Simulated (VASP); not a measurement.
Crystal: ScRu3.

```
CELL_PARAMETERS angstrom
3.93844 0.00000 0.00000
0.00000 3.93844 0.00000
0.00000 0.00000 3.93844
ATOMIC_POSITIONS crystal
Sc 0.00000 0.00000 0.00000
Ru 0.00000 0.50000 0.50000
Ru 0.50000 0.00000 0.50000
Ru 0.50000 0.50000 0.00000
```

Base run:

* Program: VASP 6.6.1
* Functional: r2SCAN
* Potentials or basis: VASP PAW PBE potentials, release 64 (Sc_sv, Ru_pv)
* Cutoff: 550 eV
* k mesh: 6 × 6 × 6
* Occupations: methfessel-paxton, width 0.15 eV
* Spin: no spin polarisation

Its results: band gap on the k mesh zero (an odd number of electrons rules out a gap without spin polarisation); pressure -5.2 GPa.

The run is repeated on the same cell with these changes: k mesh from 6 × 6 × 6 to 3 × 3 × 3. What comes out?

Band gap on the k mesh zero (an odd number of electrons rules out a gap without spin polarisation); pressure -4.3 GPa.

Caveats: some runs use coarse meshes; the PAW data sets were made with another functional, which shifts forces and pressure a little; the cell stands under tension (at least some runs).

Of two timed runs behind this (r2SCAN single point; inputs of 4 atoms), the shorter took 67 s of wall time and the longer 6.7 min, on one MPI rank of Intel Xeon 8481C. Launch command: `mpirun -np 1 vasp_std > vasp.out`. The hosts were shared, so the times are rough.
